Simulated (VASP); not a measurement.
# Zr3SiO8 (P-43m) in VASP: notebook

Runs on Zr3SiO8. Level: PBE. Tasks: relaxation of cell and atoms.

All numbers are computed with VASP 6.6.1; they aren't measurements. Logs are shortened: lines on timing, memory, paths and dates and some standing lists are left out, and cuts for length are marked.

## 1. The cell of the first run

The structure is cubic, space group P-43m (No. 215). The conventional cell has a = 5.059 Å, b = 5.059 Å, c = 5.059 Å, α = 90.00°, β = 90.00°, γ = 90.00°. Zr (site symmetry -42m) has 8 O at 2.08 to 2.41 Å within 2.8 Å. Si (site symmetry -43m) has 4 O at 1.69 Å within 2.2 Å. O (site symmetry 3m) has 3 Zr at 2.08 Å and 9 O at 2.64 to 2.79 Å and 1 Si at 2.67 Å within 2.8 Å. Within 2.2 Å of O (site symmetry 3m) lie 1 Si at 1.69 Å.

## 2. Relaxation of cell and atoms, PBE

File INCAR:

```
SYSTEM = Zr3SiO8
PREC = Accurate
ENCUT = 600
EDIFF = 1E-7
ISMEAR = 0
SIGMA = 0.02
LREAL = .FALSE.
LASPH = .TRUE.
NELM = 60
ALGO = Normal
ISIF = 3
LWAVE = .FALSE.
LCHARG = .FALSE.
GGA = PE
IBRION = 2
NSW = 100
EDIFFG = -0.01
```

File KPOINTS:

```
regular mesh
0
G
  6 6 6
  0 0 0
```

File POSCAR:

```
Zr3SiO8
1.0
    5.0589370722      0.0000000000      0.0000000000
    0.0000000000      5.0589370722      0.0000000000
    0.0000000000      0.0000000000      5.0589370722
Zr Si O
3 1 8
Direct
    0.5000000000      0.0000000000      0.0000000000
    0.0000000000      0.5000000000      0.0000000000
    0.0000000000      0.0000000000      0.5000000000
    0.5000000000      0.5000000000      0.5000000000
    0.8048808206      0.1951191794      0.1951191794
    0.1951191794      0.8048808206      0.1951191794
    0.6924704866      0.3075295134      0.6924704866
    0.3075295134      0.6924704866      0.6924704866
    0.6924704866      0.6924704866      0.3075295134
    0.3075295134      0.3075295134      0.3075295134
    0.8048808206      0.8048808206      0.8048808206
    0.1951191794      0.1951191794      0.8048808206
```

Potentials or basis: VASP PAW PBE potentials, release 64 (Zr_sv, Si, O).

Command:

```bash
> cat potpaw_PBE.64/Zr_sv/POTCAR potpaw_PBE.64/Si/POTCAR potpaw_PBE.64/O/POTCAR > POTCAR
> mpirun -np 1 vasp_std > vasp.out
```

OUTCAR:

```text
SYSTEM = Zr3SiO8
   PREC = Accurate
   ENCUT = 600
   EDIFF = 1E-7
   ISMEAR = 0
   LREAL = .FALSE.
   LASPH = .TRUE.
   NELM = 60
   ISIF = 3
   GGA = PE
   IBRION = 2
   NSW = 100
   EDIFFG = -0.01

 ion  position               nearest neighbor table
   1  0.500  0.000  0.000-   5 2.08   6 2.08  11 2.08  12 2.08   9 2.41  10 2.41   7 2.41   8 2.41
                             2 3.58   3 3.58   3 3.58   2 3.58   2 3.58   3 3.58   3 3.58   2 3.58
   2  0.000  0.500  0.000-   5 2.08   6 2.08  11 2.08  12 2.08   9 2.41  10 2.41   7 2.41   8 2.41
                             1 3.58   3 3.58   3 3.58   1 3.58   3 3.58   3 3.58   1 3.58   1 3.58
   3  0.000  0.000  0.500-   5 2.08   6 2.08  11 2.08  12 2.08   9 2.41  10 2.41   7 2.41   8 2.41
                             1 3.58   2 3.58   1 3.58   2 3.58   2 3.58   2 3.58   1 3.58   1 3.58
   4  0.500  0.500  0.500-   7 1.69   8 1.69   9 1.69  10 1.69
   5  0.805  0.195  0.195-   1 2.08   2 2.08   3 2.08
   6  0.195  0.805  0.195-   1 2.08   2 2.08   3 2.08
   7  0.692  0.308  0.692-   4 1.69   2 2.41   3 2.41   1 2.41
   8  0.308  0.692  0.692-   4 1.69   2 2.41   3 2.41   1 2.41
   9  0.692  0.692  0.308-   4 1.69   2 2.41   3 2.41   1 2.41
  10  0.308  0.308  0.308-   4 1.69   2 2.41   3 2.41   1 2.41
  11  0.805  0.805  0.805-   1 2.08   2 2.08   3 2.08
  12  0.195  0.195  0.805-   1 2.08   2 2.08   3 2.08

  LATTYP: Found a simple cubic cell.
 ALAT       =     5.0589370722

  Lattice vectors:

 A1 = (   5.0589370722,   0.0000000000,   0.0000000000)
 A2 = (   0.0000000000,   5.0589370722,   0.0000000000)
 A3 = (   0.0000000000,   0.0000000000,   5.0589370722)

Analysis of symmetry for initial positions (statically):
=====================================================================
 Subroutine PRICEL returns:
 Original cell was already a primitive cell.

 Routine SETGRP: Setting up the symmetry group for a
 simple cubic supercell.

 Subroutine GETGRP returns: Found 24 space group operations
 (whereof 24 operations were pure point group operations)
 out of a pool of 48 trial point group operations.

The static configuration has the point symmetry T_d .

Analysis of symmetry for dynamics (positions and initial velocities):
=====================================================================
 Subroutine PRICEL returns:
 Original cell was already a primitive cell.

 Routine SETGRP: Setting up the symmetry group for a
 simple cubic supercell.

 Subroutine GETGRP returns: Found 24 space group operations
 (whereof 24 operations were pure point group operations)
 out of a pool of 48 trial point group operations.

The dynamic configuration has the point symmetry T_d .

 Subroutine INISYM returns: Found 24 space group operations
[... 105 lines left out ...]
   ICHARG =      2    charge: 1-file 2-atom 10-const
   ISPIN  =      1    spin polarized calculation?
   LNONCOLLINEAR =      F non collinear calculations
   LSORBIT =      F    spin-orbit coupling
   LASPH  =      T    aspherical Exc in radial PAW
   ENCUT  =  600.0 eV  44.10 Ry    6.64 a.u.  10.10 10.10 10.10*2*pi/ulx,y,z
   NELM   =     60;   NELMIN=  2; NELMDL= -5     # of ELM steps
   EDIFF  = 0.1E-06   stopping-criterion for ELM
   LREAL  =      F    real-space projection
   EDIFFG = -.1E-01   stopping-criterion for IOM
   NSW    =    100    number of steps for IOM
   IBRION =      2    ionic relax: 0-MD 1-quasi-New 2-CG
   NFREE  =      1    steps in history (QN), initial steepest desc. (CG)
   ISIF   =      3    stress and relaxation
   ISYM   =      2    0-nonsym 1-usesym 2-fastsym
   POTIM  = 0.5000    time-step for ionic-motion
   TEBEG  =    0.0;   TEEND  =   0.0 temperature during run
   PSTRESS=    0.0 pullay stress
   NELECT =      88.0000    total number of electrons
   NUPDOWN=      -1.0000    fix difference up-down
   EMIN   =  10.00;   EMAX   =-10.00  energy-range for DOS
   EFERMI =   0.00;   METHOD = LEGACY
   ISMEAR =     0;   SIGMA  =   0.02  broadening in eV -4-tet -1-fermi 0-gaus
   EFERMI_NEDOS =   21; number of points for ismear=-14 and -15
   IALGO  =     38    algorithm
   IMIX   =      4    mixing-type and parameters
     AMIX     =   0.40;   BMIX     =  1.00
     AMIX_MAG =   1.60;   BMIX_MAG =  1.00
  volume/ion in A,a.u.               =      10.79        72.81
  Fermi-wavevector in a.u.,A,eV,Ry     =   1.439383  2.720040 28.188879  2.071824
  Thomas-Fermi vector in A             =   2.558245
   LORBIT       =      0    0 simple, 1 ext, 2 COOP (PROOUT), +10 PAW based schemes
   GGA     = PE    functional components
   LHFCALC =     F    Hartree Fock is set to
   AEXX    =    0.0000 exact exchange contribution
   IVDW    =     0    specifies the selected vdW correction
   LEPSILON=     F    determine dielectric tensor
   LRPA    =     F    only Hartree local field effects (RPA)
 conjugate gradient relaxation of ions
 non-spin polarized calculation
 Gauss-broadening in eV      SIGMA  =   0.02
  energy-cutoff  :      600.00
  volume of cell :      129.47
 maximum number of plane-waves:      4385
   NGX = 21   NGY = 21   NGZ = 21

--------------------------------------- Ionic step        1  -------------------------------------------

 number of electron      87.9999985 magnetization

 Free energy of the ion-electron system (eV)
  ---------------------------------------------------
  ext. energy  EPLUGINS =         0.00000000
  ---------------------------------------------------
  free energy    TOTEN  =      -109.46995489 eV

  energy without entropy =     -109.46995489  energy(sigma->0) =     -109.46995489

------------------------ aborting loop because EDIFF is reached ----------------------------------------

  FORCE on cell =-STRESS in cart. coord.  units (eV):
  Direction    XX          YY          ZZ          XY          YZ          ZX
  --------------------------------------------------------------------------------------
  -------------------------------------------------------------------------------------
  Total        0.0258131      0.0258131      0.0258131     -0.0000000     -0.0000000     -0.0000000
  in kB        0.3194282      0.3194282      0.3194282     -0.0000000     -0.0000000     -0.0000000
  external PRESSURE =       0.3194282 kB  Pullay stress =       0.0000000 kB
[... 125 lines left out ...]
--------------------------------------- Ionic step        4  -------------------------------------------

 number of electron      87.9999985 magnetization

 Free energy of the ion-electron system (eV)
  ---------------------------------------------------
  ext. energy  EPLUGINS =         0.00000000
  ---------------------------------------------------
  free energy    TOTEN  =      -109.47005797 eV

  energy without entropy =     -109.47005797  energy(sigma->0) =     -109.47005797

 E-fermi :   6.4710     XC(G=0): -11.5653

 val. band max:        6.2557097721   @ k =   0.5000   0.0000   0.0000
 cond. band min:      10.1055738372   @ k =   0.0000   0.0000   0.0000
 fundamental gap:      3.8498640651
 Fermi energy:         6.4710078383

 k-point     1 :       0.0000    0.0000    0.0000
  band No.  band energies     occupation
      1     -41.5227      2.00000
      2     -41.4709      2.00000
      3     -41.4709      2.00000
      4     -19.9932      2.00000
      5     -19.9932      2.00000
      6     -19.9932      2.00000
[... 1128 lines left out ...]
  FREE ENERGIE OF THE ION-ELECTRON SYSTEM (eV)
  ---------------------------------------------------
  free  energy   TOTEN  =      -109.4700579684 eV

  energy  without entropy=     -109.4700579684  energy(sigma->0) =     -109.47005797

 reached required accuracy - stopping structural energy minimisation
```

It took 12 min on 1 thread of Oxide Virtual Turin-like, shared host; peak memory 0.29 GiB.

Results:

```
Free energy                           : -109.4701 eV
Relaxed volume                        : 10.79 Å³/atom
Relaxed cell                          : a = 5.058 Å, b = 5.058 Å, c = 5.058 Å, α = 90.00°, β = 90.00°, γ = 90.00°
Space group after relaxing (to 0.1 Å) : P-43m (No. 215)
Energy gained by relaxing             : 0.0 meV/atom
Ionic steps                           : 4
Pressure after relaxing               : 0.0 GPa
Largest force after relaxing          : 0.006 eV/Å
Band gap on the k mesh                : 3.85 eV (least direct gap 3.89 eV)
```

Forces in eV/Å, atoms in the order of the input:
```
Zr   0.000  0.000  0.000
Zr   0.000  0.000  0.000
Zr   0.000  0.000  0.000
Si   0.000  0.000  0.000
O   -0.004  0.004  0.004
O    0.004 -0.004  0.004
O   -0.002  0.002 -0.002
O    0.002 -0.002 -0.002
O   -0.002 -0.002  0.002
O    0.002  0.002  0.002
O   -0.004 -0.004 -0.004
O    0.004  0.004 -0.004
```

The path:
```
step  energy change (eV)  largest force (eV/Å)  pressure (GPa)  volume (Å³)
   1              0.0000                0.0313            0.03       129.47
   2             -0.0001                0.0179           -0.11       129.51
   3             -0.0001                0.0118           -0.06       129.50
   4             -0.0001                0.0061            0.04       129.43
```

Final structure:
```yaml
crystal:
  lattice:
    - [5.05843, 0.00000, 0.00000]
    - [0.00000, 5.05843, 0.00000]
    - [0.00000, 0.00000, 5.05843]
  atoms:
    - { symbol: Zr, position: [0.50000, 0.00000, 0.00000] }
    - { symbol: Zr, position: [0.00000, 0.50000, 0.00000] }
    - { symbol: Zr, position: [0.00000, 0.00000, 0.50000] }
    - { symbol: Si, position: [0.50000, 0.50000, 0.50000] }
    - { symbol: O, position: [0.80476, 0.19524, 0.19524] }
    - { symbol: O, position: [0.19524, 0.80476, 0.19524] }
    - { symbol: O, position: [0.69262, 0.30738, 0.69262] }
    - { symbol: O, position: [0.30738, 0.69262, 0.69262] }
    - { symbol: O, position: [0.69262, 0.69262, 0.30738] }
    - { symbol: O, position: [0.30738, 0.30738, 0.30738] }
    - { symbol: O, position: [0.80476, 0.80476, 0.80476] }
    - { symbol: O, position: [0.19524, 0.19524, 0.80476] }
```

Levels at points of the mesh, in eV from the valence-band top:
```csv
k point,band 41,band 42,band 43,band 44,band 45,band 46,band 47,band 48
"(0.00, 0.00, 0.00)",-1.19,-0.04,-0.04,-0.04,3.85,3.85,5.05,5.50
"(0.50, 0.00, 0.00)",-0.95,-0.95,0.00,0.00,4.03,4.11,4.66,5.44
"(0.50, 0.50, 0.00)",-0.91,-0.88,-0.36,-0.36,4.07,4.07,4.67,5.12
"(0.50, 0.50, 0.50)",-1.18,-0.49,-0.49,-0.49,4.24,4.24,4.24,5.09
```

A k mesh can miss the band edges.

(Continued in part 2 of 2.)
